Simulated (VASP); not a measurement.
# Zn2PtO3 (P-6m2) in VASP: relaxation of cell and atoms with PBE

Aim: the relaxation of cell and atoms of Zn2PtO3 with PBE.

Everything below comes from runs of VASP 6.6.1. Logs are shortened: lines on timing, memory, paths and dates and some standing lists are left out, and cuts for length are marked.

## 1. The cell of the first run

It takes space group P-6m2 (No. 187, hexagonal). Conventional cell: a = 3.455 Å, b = 3.455 Å, c = 6.919 Å, α = 90.00°, β = 90.00°, γ = 120.00°. Zn (site symmetry 3m) has 3 Pt at 2.59 Å and 9 O at 2.59 to 2.70 Å and 8 Zn at 3.29 to 3.63 Å within 3.7 Å. Pt (site symmetry -6m2) has 3 O at 1.99 Å and 6 Zn at 2.59 Å within 2.6 Å. Within 2.7 Å of O (site symmetry -6m2) lie 3 O at 1.99 Å and 6 Zn at 2.70 Å. Within 2.6 Å of O (site symmetry -6m2) lie 3 Pt at 1.99 Å and 6 Zn at 2.59 Å. Within 2.7 Å of O (site symmetry -6m2) lie 3 O at 1.99 Å and 6 Zn at 2.70 Å.

The cell was generated, and may not be a known phase.

## 2. Relaxation of cell and atoms, PBE

Contents of INCAR:

```
SYSTEM = Zn2PtO3
ALGO = Normal ; EDIFF = 1E-7
EDIFFG = -0.08 ; ENCUT = 600
GGA = PE ; GGA_COMPAT = .False.
IBRION = 2 ; ISIF = 3
ISMEAR = 0 ; LASPH = .True.
LCHARG = .False. ; LREAL = .False.
LWAVE = .False. ; NELM = 120
NELMIN = 4 ; NSW = 36
PREC = Accurate ; SIGMA = 0.15
```

Contents of KPOINTS:

```
k-points
0
Gamma
  4 4 2
  0 0 0
```

Contents of POSCAR:

```
Zn2PtO3
1.0
    3.4547658800      0.0000000000      0.0000000000
   -1.7273829400      2.9919150200      0.0000000000
    0.0000000000      0.0000000000      6.9193881200
Zn Pt O
2 1 3
Direct
    0.6666666700      0.3333333300      0.2376510100
    0.6666666700      0.3333333300      0.7623489900
    0.0000000000      0.0000000000      0.0000000000
    0.0000000000      0.0000000000      0.5000000000
    0.3333333300      0.6666666700      0.0000000000
    0.3333333300      0.6666666700      0.5000000000
```

Potentials or basis: VASP PAW PBE potentials, release 64 (Zn, Pt, O).

The run is started by

```bash
cat potpaw_PBE.64/Zn/POTCAR potpaw_PBE.64/Pt/POTCAR potpaw_PBE.64/O/POTCAR > POTCAR
mpirun -np 1 vasp_std > vasp.out
```

OUTCAR:

```text
SYSTEM = Zn2PtO3
   EDIFF = 1E-7
   EDIFFG = -0.08
   ENCUT = 600
   GGA = PE
   IBRION = 2
   ISIF = 3
   ISMEAR = 0
   LASPH = .True.
   LREAL = .False.
   NELM = 120
   NELMIN = 4
   NSW = 36
   PREC = Accurate

 ion  position               nearest neighbor table
   1  0.667  0.333  0.238-   3 2.59   3 2.59   3 2.59
   2  0.667  0.333  0.762-   3 2.59   3 2.59   3 2.59
   3  0.000  0.000  0.000-   5 1.99   5 1.99   5 1.99   1 2.59   2 2.59   2 2.59   1 2.59   2 2.59
                             1 2.59
   4  0.000  0.000  0.500-
   5  0.333  0.667  0.000-   3 1.99   3 1.99   3 1.99
   6  0.333  0.667  0.500-

  LATTYP: Found a hexagonal cell.
 ALAT       =     3.4547658800
 C/A-ratio  =     2.0028529748

  Lattice vectors:

 A1 = (   3.4547658800,   0.0000000000,   0.0000000000)
 A2 = (  -1.7273829400,   2.9919150200,   0.0000000000)
 A3 = (   0.0000000000,   0.0000000000,   6.9193881200)

Analysis of symmetry for initial positions (statically):
=====================================================================
 Subroutine PRICEL returns:
 Original cell was already a primitive cell.

 Routine SETGRP: Setting up the symmetry group for a
 hexagonal supercell.

 Subroutine GETGRP returns: Found 12 space group operations
 (whereof 12 operations were pure point group operations)
 out of a pool of 24 trial point group operations.

The static configuration has the point symmetry D_3h.

Analysis of symmetry for dynamics (positions and initial velocities):
=====================================================================
 Subroutine PRICEL returns:
 Original cell was already a primitive cell.

 Routine SETGRP: Setting up the symmetry group for a
 hexagonal supercell.

 Subroutine GETGRP returns: Found 12 space group operations
 (whereof 12 operations were pure point group operations)
 out of a pool of 24 trial point group operations.

The dynamic configuration has the point symmetry D_3h.

 Subroutine INISYM returns: Found 12 space group operations
 (whereof 12 operations are pure point group operations),
 and found     1 'primitive' translations

----------------------------------------------------------------------------------------

                                     Primitive cell

  volume of cell :      71.5213

  direct lattice vectors                    reciprocal lattice vectors
     3.454765880  0.000000000  0.000000000     0.289455215  0.167117046  0.000000000
    -1.727382940  2.991915020  0.000000000     0.000000000  0.334234092  0.000000000
     0.000000000  0.000000000  6.919388120     0.000000000  0.000000000  0.144521449

  length of vectors
     3.454765880  3.454765883  6.919388120     0.334234092  0.334234092  0.144521449

  position of ions in fractional coordinates (direct lattice)
     0.666666670  0.333333330  0.237651010
     0.666666670  0.333333330  0.762348990
     0.000000000  0.000000000  0.000000000
     0.000000000  0.000000000  0.500000000
     0.333333330  0.666666670  0.000000000
     0.333333330  0.666666670  0.500000000

  ion indices of the primitive-cell ions
   primitive index   ion index
                 1           1
                 2           2
                 3           3
                 4           4
                 5           5
                 6           6

----------------------------------------------------------------------------------------

 KPOINTS: k-points

Automatic generation of k-mesh.
 Grid dimensions read from file:
 generate k-points for:    4    4    2

 Generating k-lattice:

  Cartesian coordinates                     Fractional coordinates (reciprocal lattice)
     0.072363804  0.041779261  0.000000000     0.250000000 -0.000000000  0.000000000
     0.000000000  0.083558523  0.000000000     0.000000000  0.250000000  0.000000000
     0.000000000  0.000000000  0.072260725     0.000000000  0.000000000  0.500000000

  Length of vectors
     0.083558523  0.083558523  0.072260725

  Shift w.r.t. Gamma in fractional coordinates (k-lattice)
     0.000000000  0.000000000  0.000000000

 Subroutine IBZKPT returns following result:
 ===========================================

 Found      8 irreducible k-points:

 Following reciprocal coordinates:
            Coordinates               Weight
  0.000000  0.000000  0.000000      1.000000
  0.250000  0.000000  0.000000      6.000000
  0.500000  0.000000  0.000000      3.000000
  0.250000  0.250000  0.000000      6.000000
  0.000000  0.000000  0.500000      1.000000
  0.250000  0.000000  0.500000      6.000000
  0.500000  0.000000  0.500000      3.000000
  0.250000  0.250000  0.500000      6.000000
   k-points           NKPTS =      8   k-points in BZ     NKDIM =      8   number of bands    NBANDS=     31
   number of dos      NEDOS =    301   number of ions     NIONS =      6
   total plane-waves  NPLWV =  43904
   dimension x,y,z NGX =    28 NGY =   28 NGZ =   56
   dimension x,y,z NGXF=    56 NGYF=   56 NGZF=  112
   ions per type =               2   1   3
   NGX,Y,Z   is equivalent  to a cutoff of  13.47, 13.47, 13.45 a.u.
   NGXF,Y,Z  is equivalent  to a cutoff of  26.95, 26.95, 26.91 a.u.
 SYSTEM =  Zn2PtO3
   PREC   = accura    normal or accurate (medium, high low for compatibility)
   ISTART =      0    job   : 0-new  1-cont  2-samecut
   ICHARG =      2    charge: 1-file 2-atom 10-const
   ISPIN  =      1    spin polarized calculation?
   LNONCOLLINEAR =      F non collinear calculations
   LSORBIT =      F    spin-orbit coupling
   LASPH  =      T    aspherical Exc in radial PAW
   ENCUT  =  600.0 eV  44.10 Ry    6.64 a.u.   6.90  6.90 13.82*2*pi/ulx,y,z
   NELM   =    120;   NELMIN=  4; NELMDL= -5     # of ELM steps
   EDIFF  = 0.1E-06   stopping-criterion for ELM
   LREAL  =      F    real-space projection
   EDIFFG = -.8E-01   stopping-criterion for IOM
   NSW    =     36    number of steps for IOM
   IBRION =      2    ionic relax: 0-MD 1-quasi-New 2-CG
   NFREE  =      1    steps in history (QN), initial steepest desc. (CG)
   ISIF   =      3    stress and relaxation
   ISYM   =      2    0-nonsym 1-usesym 2-fastsym
   POTIM  = 0.5000    time-step for ionic-motion
   TEBEG  =    0.0;   TEEND  =   0.0 temperature during run
   PSTRESS=    0.0 pullay stress
   NELECT =      52.0000    total number of electrons
   NUPDOWN=      -1.0000    fix difference up-down
   EMIN   =  10.00;   EMAX   =-10.00  energy-range for DOS
   EFERMI =   0.00;   METHOD = LEGACY
   ISMEAR =     0;   SIGMA  =   0.15  broadening in eV -4-tet -1-fermi 0-gaus
   EFERMI_NEDOS =   21; number of points for ismear=-14 and -15
   IALGO  =     38    algorithm
   IMIX   =      4    mixing-type and parameters
     AMIX     =   0.40;   BMIX     =  1.00
     AMIX_MAG =   1.60;   BMIX_MAG =  1.00
  volume/ion in A,a.u.               =      11.92        80.44
  Fermi-wavevector in a.u.,A,eV,Ry     =   1.472078  2.781824 29.484002  2.167013
  Thomas-Fermi vector in A             =   2.587136
   LORBIT       =      0    0 simple, 1 ext, 2 COOP (PROOUT), +10 PAW based schemes
   GGA     = PE    functional components
   LHFCALC =     F    Hartree Fock is set to
   AEXX    =    0.0000 exact exchange contribution
   IVDW    =     0    specifies the selected vdW correction
   LEPSILON=     F    determine dielectric tensor
   LRPA    =     F    only Hartree local field effects (RPA)
 conjugate gradient relaxation of ions
 non-spin polarized calculation
 Gauss-broadening in eV      SIGMA  =   0.15
  energy-cutoff  :      600.00
  volume of cell :       71.52
 maximum number of plane-waves:      2402
 NGX is ok and might be reduce to    28

--------------------------------------- Ionic step        1  -------------------------------------------

 number of electron      51.9999995 magnetization

 Free energy of the ion-electron system (eV)
  ---------------------------------------------------
  ext. energy  EPLUGINS =         0.00000000
  ---------------------------------------------------
  free energy    TOTEN  =       -20.00403331 eV

  energy without entropy =      -19.96156332  energy(sigma->0) =      -19.98279832

------------------------ aborting loop because EDIFF is reached ----------------------------------------

  FORCE on cell =-STRESS in cart. coord.  units (eV):
  Direction    XX          YY          ZZ          XY          YZ          ZX
  --------------------------------------------------------------------------------------
  -------------------------------------------------------------------------------------
  Total       13.3661889     13.3661889     -2.9682233      0.0000000      0.0000000      0.0000000
  in kB      299.4212430    299.4212438    -66.4923352      0.0000000      0.0000000      0.0000000
  external PRESSURE =     177.4500506 kB  Pullay stress =       0.0000000 kB
[... 101 lines left out ...]
  FREE ENERGIE OF THE ION-ELECTRON SYSTEM (eV)
  ---------------------------------------------------
  free  energy   TOTEN  =       -21.0392765226 eV

  energy  without entropy=      -20.9773565615  energy(sigma->0) =      -21.00831654

 E-fermi :   4.5436     XC(G=0): -11.9847

 val. band max:        4.3894309192   @ k =   0.2500   0.0000   0.0000
 cond. band min:       4.5618299365   @ k =   0.2500   0.0000   0.5000
 fundamental gap:      0.1723990172
 Fermi energy:         4.5436027061

 k-point     1 :       0.0000    0.0000    0.0000
  band No.  band energies     occupation
      1     -15.0758      2.00000
      2     -14.6723      2.00000
      3     -10.6462      2.00000
      4      -2.9627      2.00000
      5      -2.9627      2.00000
      6      -2.6905      2.00000
[... 261 lines left out ...]
     30       9.1059      0.00000
     31       9.1506      0.00000

[... ionic steps 4 to 10 ...]

--------------------------------------- Ionic step       11  -------------------------------------------

 number of electron      52.0000012 magnetization

------------------------ aborting loop because EDIFF is reached ----------------------------------------

  FORCE on cell =-STRESS in cart. coord.  units (eV):
  Direction    XX          YY          ZZ          XY          YZ          ZX
  --------------------------------------------------------------------------------------
  -------------------------------------------------------------------------------------
  Total       -0.5190257     -0.5190257      0.5253321      0.0000000      0.0000000      0.0000000
  in kB      -11.5191566    -11.5191566     11.6591190      0.0000000      0.0000000      0.0000000
  external PRESSURE =      -3.7930647 kB  Pullay stress =       0.0000000 kB
[... 65 lines left out ...]
  energy  without entropy=      -21.9318430445  energy(sigma->0) =      -21.95520546

--------------------------------------- Ionic step       13  -------------------------------------------

 number of electron      52.0000000 magnetization

 Free energy of the ion-electron system (eV)
  ---------------------------------------------------
  ext. energy  EPLUGINS =         0.00000000
  ---------------------------------------------------
  free energy    TOTEN  =       -21.97884498 eV

  energy without entropy =      -21.93166012  energy(sigma->0) =      -21.95525255

 E-fermi :   4.2716     XC(G=0): -11.7305

 val. band max:        4.2704734787   @ k =   0.2500   0.0000   0.5000
 cond. band min:       4.3180224181   @ k =   0.2500   0.0000   0.0000
 fundamental gap:      0.0475489394
 Fermi energy:         4.2715521512

 k-point     1 :       0.0000    0.0000    0.0000
  band No.  band energies     occupation
      1     -15.3338      2.00000
      2     -15.0299      2.00000
      3     -10.9337      2.00000
      4      -3.1563      2.00000
      5      -3.1563      2.00000
      6      -2.9358      2.00000
[... 294 lines left out ...]
  FREE ENERGIE OF THE ION-ELECTRON SYSTEM (eV)
  ---------------------------------------------------
  free  energy   TOTEN  =       -21.9788449772 eV

  energy  without entropy=      -21.9316601187  energy(sigma->0) =      -21.95525255

 reached required accuracy - stopping structural energy minimisation
```

Wall time 5.3 min (1 thread of Intel Xeon (Emerald Rapids), shared host); peak memory 0.23 GiB.

Results:

```yaml
Free_energy: -21.9788 eV
Relaxed_volume: 11.99 Å³/atom
Relaxed_cell: a = 3.632 Å, b = 3.632 Å, c = 6.299 Å, α = 90.00°, β = 90.00°, γ = 120.00°
Space_group_after_relaxing_to_0.1_Å: P-6m2 (No. 187)
Energy_gained_by_relaxing: 329.1 meV/atom
Ionic_steps: 13
Pressure_after_relaxing: 0.4 GPa
Largest_force_after_relaxing: 0.078 eV/Å
Band_gap_on_the_k_mesh: zero (bands 26 and 27 overlap by 0.45 eV)
```

Forces in eV/Å, atoms in the order of the input:
```
Zn   0.000  0.000 -0.078
Zn   0.000  0.000  0.078
Pt   0.000  0.000  0.000
O    0.000  0.000  0.000
O    0.000  0.000  0.000
O    0.000  0.000  0.000
```

Step by step:
| step | energy change (eV) | largest force (eV/Å) | pressure (GPa) | volume (Å³) |
| --- | --- | --- | --- | --- |
| 1 | 0.0000 | 2.3339 | 17.75 | 71.52 |
| 2 | -0.8474 | 0.8480 | -13.61 | 85.63 |
| 3 | -1.0352 | 1.2129 | -6.79 | 80.74 |
| 4 | -1.4677 | 1.2123 | -5.24 | 76.71 |
| 5 | -1.7848 | 0.7301 | -0.60 | 70.68 |
| 6 | -1.7855 | 0.5971 | 0.39 | 69.83 |
| 7 | -1.8606 | 0.3582 | 1.52 | 69.51 |
| 8 | -1.9107 | 0.1809 | 4.13 | 68.97 |
| 9 | -1.9591 | 0.2165 | 1.41 | 70.80 |
| 10 | -1.9685 | 0.2346 | -0.65 | 72.43 |
| 11 | -1.9690 | 0.2333 | -0.38 | 72.19 |
| 12 | -1.9745 | 0.1104 | 0.22 | 72.02 |
| 13 | -1.9748 | 0.0783 | 0.40 | 71.97 |

Final structure:
```
Zn Pt O
1.0
     3.63225    0.00000    0.00000
    -1.81613    3.14562    0.00000
     0.00000    0.00000    6.29886
Zn Pt O
2 1 3
Cartesian
  1.8161 1.0485 1.9159
  1.8161 1.0485 4.3829
  0.0000 0.0000 0.0000
  0.0000 0.0000 3.1494
  0.0000 2.0971 0.0000
  0.0000 2.0971 3.1494
```

Caveat: the k points lie up to 0.50 Å⁻¹ apart in the final cell; spin-orbit coupling is left out, which moves the levels of the heavy elements; the relaxation stopped at a loose force limit of 0.08 eV/Å, so its end isn't a converged minimum.

The gap in the log of VASP goes by the Fermi energy; the results here count the filled bands.